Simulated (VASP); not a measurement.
Co:

```
Co
1.0
     2.50710    0.00000    0.00000
    -1.25355    2.17121    0.00000
     0.00000    0.00000    4.06860
Co
2
Direct
  0.33333 0.66667 0.25000
  0.66667 0.33333 0.75000
```

Base run:

- Program: VASP 6.6.1
- Functional: r2SCAN
- Potentials or basis: VASP PAW PBE potentials, release 64 (Co)
- Cutoff: 520 eV
- k mesh: 13 × 13 × 7
- Occupations: fermi-dirac, width 0.1 eV
- Spin: collinear spin, ferromagnetic start
- Starting moments: [1.94, 1.94] μB
- Fixed moment: 3.88 μB

Its results: pressure -5.0 GPa; site moments Co +2.00 μB.

**Question.** After a change of settings the same cell gave: pressure 5.1 GPa; site moments Co +2.34 μB. Which change was it?
A. fixed moment from 3.88 μB to 6.21 μB; moments at the start from [1.94, 1.94] to [3.1, 3.1]
B. fixed moment from 3.88 μB to 4.66 μB; moments at the start from [1.94, 1.94] to [2.33, 2.33]
C. fixed moment from 3.88 μB to 5.44 μB; moments at the start from [1.94, 1.94] to [2.72, 2.72]
D. fixed moment from 3.88 μB to 2.33 μB; moments at the start from [1.94, 1.94] to [1.16, 1.16]

**Answer.** B.

Caveats: the PAW data sets were made with another functional, which shifts forces and pressure a little; the total moment is fixed, so each spin has its own Fermi level and the state may be an excited one; the cell stands under tension (at least some runs); the stress differs along the axes, from 1 to 12 GPa (at least some runs).

Time and hardware: 9 timed runs behind this (r2SCAN single point; inputs of 2 atoms) took 2.6 to 4.2 min of wall time each (median 3.4 min), on one MPI rank of AMD EPYC 7R13 (Zen 3) or Intel Xeon Platinum 8488C (Sapphire Rapids). Launch command: `mpirun -np 1 vasp_std > vasp.out`. The hosts were shared with other jobs, which can slow a run.
